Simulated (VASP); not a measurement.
# InP (gw) (Imm2) in VASP: further runs

Runs on InP (gw). Level: PBEsol. Tasks: single point.

Everything below comes from runs of VASP 6.6.1. Logs are shortened: lines on timing, memory, paths and dates and some standing lists are left out, and cuts for length are marked.

### Step 1. The cell of the first run

It takes space group Imm2 (No. 44, orthorhombic). The conventional cell has a = 4.115 Å, b = 4.188 Å, c = 5.820 Å, α = 90.00°, β = 90.00°, γ = 90.00°. Within 3.3 Å of In (site symmetry mm2) lie 4 P at 2.53 to 2.54 Å. P (site symmetry mm2) has 4 In at 2.53 to 2.54 Å within 3.3 Å.

### Step 2. Single point, PBEsol

Contents of INCAR:

```
PREC = Accurate ; ENCUT = 500
EDIFF = 1E-6 ; ISMEAR = 0
SIGMA = 0.01 ; LREAL = F
LASPH = T ; NELM = 120
ALGO = Normal ; ISIF = 2
LWAVE = F ; LCHARG = F
GGA = PS ; NBANDS = 16
GGA_COMPAT = F
```

Contents of KPOINTS:

```
Automatic mesh
0
Gamma
  4 4 4
```

Contents of POSCAR:

```
InP
1.0
    0.0256010750      2.9356462497      2.9100451747
    2.9356462497      0.0256010750      2.9100451747
    2.9612473247      2.9612473247      0.0000000000
In P
1 1
Direct
    0.0015412187      0.0015412187     -0.0015412187
    0.2484587813      0.2484587813      0.2515412187
```

Potentials or basis: VASP PAW PBE potentials, release 64 (In_d, P).

On the command line:

```sh
$ cat potpaw_PBE.64/In_d/POTCAR potpaw_PBE.64/P/POTCAR > POTCAR
$ mpirun -np 1 vasp_std > vasp.out
```

OUTCAR:

```text
PREC = Accurate
   ENCUT = 500
   EDIFF = 1E-6
   ISMEAR = 0
   LREAL = F
   LASPH = T
   NELM = 120
   ISIF = 2
   GGA = PS

 ion  position               nearest neighbor table
   1  0.002  0.002  0.998-   2 2.53   2 2.53   2 2.54   2 2.54
   2  0.248  0.248  0.252-   1 2.53   1 2.53   1 2.54   1 2.54

  LATTYP: Found a body centered orthorhombic cell.
 ALAT       =     4.1154253532
 B/A-ratio  =     1.0175949674
 C/A-ratio  =     1.4142135624

  Lattice vectors:

 A1 = (   2.9356462497,   0.0256010750,  -2.9100451747)
 A2 = (  -2.9356462497,  -0.0256010750,  -2.9100451747)
 A3 = (   0.0256010750,   2.9356462497,   2.9100451747)

Analysis of symmetry for initial positions (statically):
=====================================================================
 Subroutine PRICEL returns:
 Original cell was already a primitive cell.

 Routine SETGRP: Setting up the symmetry group for a
 body centered orthorhombic supercell.

 Subroutine GETGRP returns: Found  4 space group operations
 (whereof  4 operations were pure point group operations)
 out of a pool of  8 trial point group operations.

The static configuration has the point symmetry C_2v.

Analysis of symmetry for dynamics (positions and initial velocities):
=====================================================================
 Subroutine PRICEL returns:
 Original cell was already a primitive cell.

 Routine SETGRP: Setting up the symmetry group for a
 body centered orthorhombic supercell.

 Subroutine GETGRP returns: Found  4 space group operations
 (whereof  4 operations were pure point group operations)
 out of a pool of  8 trial point group operations.

The dynamic configuration has the point symmetry C_2v.

 Subroutine INISYM returns: Found  4 space group operations
 (whereof  4 operations are pure point group operations),
 and found     1 'primitive' translations

----------------------------------------------------------------------------------------

                                     Primitive cell

  volume of cell :      50.1538

  direct lattice vectors                    reciprocal lattice vectors
     0.025601075  2.935646250  2.910045175    -0.171818639  0.171818639  0.171818639
     2.935646250  0.025601075  2.910045175     0.171818639 -0.171818639  0.171818639
     2.961247325  2.961247325  0.000000000     0.168847768  0.168847768 -0.171818639

  length of vectors
     4.133646966  4.133646966  4.187836128     0.297598612  0.297598612  0.294178146

  position of ions in fractional coordinates (direct lattice)
[... 72 lines left out ...]
   EDIFF  = 0.1E-05   stopping-criterion for ELM
   LREAL  =      F    real-space projection
   EDIFFG = 0.1E-04   stopping-criterion for IOM
   NSW    =      0    number of steps for IOM
   IBRION =     -1    ionic relax: 0-MD 1-quasi-New 2-CG
   NFREE  =      0    steps in history (QN), initial steepest desc. (CG)
   ISIF   =      2    stress and relaxation
   ISYM   =      2    0-nonsym 1-usesym 2-fastsym
   POTIM  = 0.5000    time-step for ionic-motion
   TEBEG  =    0.0;   TEEND  =   0.0 temperature during run
   PSTRESS=    0.0 pullay stress
   NELECT =      18.0000    total number of electrons
   NUPDOWN=      -1.0000    fix difference up-down
   EMIN   =  10.00;   EMAX   =-10.00  energy-range for DOS
   EFERMI =   0.00;   METHOD = LEGACY
   ISMEAR =     0;   SIGMA  =   0.01  broadening in eV -4-tet -1-fermi 0-gaus
   EFERMI_NEDOS =   21; number of points for ismear=-14 and -15
   IALGO  =     38    algorithm
   IMIX   =      4    mixing-type and parameters
     AMIX     =   0.40;   BMIX     =  1.00
     AMIX_MAG =   1.60;   BMIX_MAG =  1.00
  volume/ion in A,a.u.               =      25.08       169.23
  Fermi-wavevector in a.u.,A,eV,Ry     =   1.163405  2.198517 18.415640  1.353511
  Thomas-Fermi vector in A             =   2.299955
   LORBIT       =      0    0 simple, 1 ext, 2 COOP (PROOUT), +10 PAW based schemes
   GGA     = PS    functional components
   LHFCALC =     F    Hartree Fock is set to
   AEXX    =    0.0000 exact exchange contribution
   IVDW    =     0    specifies the selected vdW correction
   LEPSILON=     F    determine dielectric tensor
   LRPA    =     F    only Hartree local field effects (RPA)
 non-spin polarized calculation
 Gauss-broadening in eV      SIGMA  =   0.01
  energy-cutoff  :      500.00
  volume of cell :       50.15
 maximum number of plane-waves:      1292
   NGX = 15   NGY = 15   NGZ = 15

 number of electron      18.0000004 magnetization

 Free energy of the ion-electron system (eV)
  ---------------------------------------------------
  ext. energy  EPLUGINS =         0.00000000
  ---------------------------------------------------
  free energy    TOTEN  =        -9.03411791 eV

  energy without entropy =       -9.03411791  energy(sigma->0) =       -9.03411791

 E-fermi :   5.3474     XC(G=0):  -9.4773

 val. band max:        5.2237523826   @ k =   0.0000   0.0000   0.0000
 cond. band min:       5.7903294179   @ k =   0.0000   0.0000   0.0000
 fundamental gap:      0.5665770353
 Fermi energy:         5.3474387351

 k-point     1 :       0.0000    0.0000    0.0000
  band No.  band energies     occupation
      1      -9.0306      2.00000
      2      -9.0299      2.00000
      3      -9.0266      2.00000
      4      -8.8757      2.00000
      5      -8.8747      2.00000
      6      -6.4005      2.00000
[... 319 lines left out ...]
      3      -8.9316      2.00000
      4      -8.8948      2.00000
      5      -8.8611      2.00000
      6      -3.8829      2.00000
[... 8 lines left out ...]
     15      16.3279      0.00000
     16      17.0863      0.00000

------------------------ aborting loop because EDIFF is reached ----------------------------------------

  FORCE on cell =-STRESS in cart. coord.  units (eV):
  Direction    XX          YY          ZZ          XY          YZ          ZX
  --------------------------------------------------------------------------------------
  -------------------------------------------------------------------------------------
  Total        0.2872415      0.2872415      0.3975589     -0.2326575      0.0000000      0.0000000
  in kB        9.1760062      9.1760062     12.7001234     -7.4323045      0.0000000      0.0000000
  external PRESSURE =      10.3507120 kB  Pullay stress =       0.0000000 kB

 VOLUME and BASIS-vectors are now :
 -----------------------------------------------------------------------------
  energy-cutoff  :      500.00
  volume of cell :       50.15
      direct lattice vectors                 reciprocal lattice vectors
     0.025601075  2.935646250  2.910045175    -0.171818639  0.171818639  0.171818639
     2.935646250  0.025601075  2.910045175     0.171818639 -0.171818639  0.171818639
     2.961247325  2.961247325  0.000000000     0.168847768  0.168847768 -0.171818639

 POSITION                                       TOTAL-FORCE (eV/Angst)
 -----------------------------------------------------------------------------------
      2.96125      2.96125      0.00897         0.000000      0.000000     -0.004159
      1.48062      1.48062      1.44605         0.000000      0.000000      0.004159
 -----------------------------------------------------------------------------------
    total drift:                               -0.000007     -0.000007     -0.000528

  FREE ENERGIE OF THE ION-ELECTRON SYSTEM (eV)
  ---------------------------------------------------
  free  energy   TOTEN  =        -9.0341179052 eV

  energy  without entropy=       -9.0341179052  energy(sigma->0) =       -9.03411791
```

Wall time 22 s (1 thread of Intel Xeon 8259CL, shared host); peak memory 0.17 GiB.

What came out:

- Free energy: -9.0341 eV
- Pressure: 1.0 GPa
- Largest force: 0.004 eV/Å
- Band gap on the k mesh: 0.57 eV, direct

Forces in eV/Å, atoms in the order of the input:
```
In   0.000  0.000 -0.004
P    0.000  0.000  0.004
```

Caveat: the k points lie up to 0.47 Å⁻¹ apart; the PAW data sets were made with another functional, which shifts forces and pressure a little; spin-orbit coupling is left out, which moves the levels of the heavy elements. PBEsol gaps usually lie below the measured ones, often by a third to a half.

### Step 3. Single point, PBEsol

Contents of INCAR:

```
SYSTEM = InP
ALGO = Normal ; EDIFF = 1E-6
ENCUT = 500 ; GGA = PS
GGA_COMPAT = .FALSE. ; ISIF = 2
ISMEAR = 0 ; LASPH = .TRUE.
LCHARG = .TRUE. ; LELF = .TRUE.
LREAL = .FALSE. ; LVHAR = .TRUE.
LWAVE = .FALSE. ; NBANDS = 16
NELM = 120 ; PREC = Accurate
SIGMA = 0.01
```

Contents of KPOINTS:

```
k-points
0
G
  4 4 4
  0 0 0
```

POSCAR is that of step 2.

Potentials or basis: VASP PAW PBE potentials, release 64 (In_d, P).

On the command line:

```sh
$ cat potpaw_PBE.64/In_d/POTCAR potpaw_PBE.64/P/POTCAR > POTCAR
$ mpirun -np 1 vasp_std > vasp.out
```

Wall time 20 s (1 thread of Intel Xeon 8259CL, shared host); peak memory 0.17 GiB.

Results (log left out):

| Quantity | Value |
| --- | --- |
| Free energy | -9.0341 eV |
| Pressure | 1.0 GPa |
| Largest force | 0.004 eV/Å |
| Band gap on the k mesh | 0.57 eV, direct |

Forces in eV/Å, atoms in the order of the input:
```
In   0.000  0.000 -0.004
P    0.000  0.000  0.004
```

Stress tensor (GPa, compression positive):
```
 0.92 -0.74  0.00
-0.74  0.92  0.00
 0.00  0.00  1.27
```

Levels at points of the mesh, in eV from the valence-band top:
```tsv
k point	band 7	band 8	band 9	band 10	band 11	band 12
(0.00, 0.00, 0.00)	-0.12	-0.02	0.00	0.57	3.85	3.93
(0.50, 0.00, 0.00)	-5.87	-1.13	-1.02	1.26	4.57	4.66
(0.50, 0.50, 0.00)	-5.87	-2.55	-2.36	1.48	2.08	9.13
(0.00, 0.00, 0.50)	-5.91	-1.01	-1.00	1.42	4.69	4.72
(0.50, 0.00, 0.50)	-5.92	-2.41	-2.40	1.56	2.12	8.99
```

Caveat: the k points lie up to 0.47 Å⁻¹ apart; the PAW data sets were made with another functional, which shifts forces and pressure a little; spin-orbit coupling is left out, which moves the levels of the heavy elements.
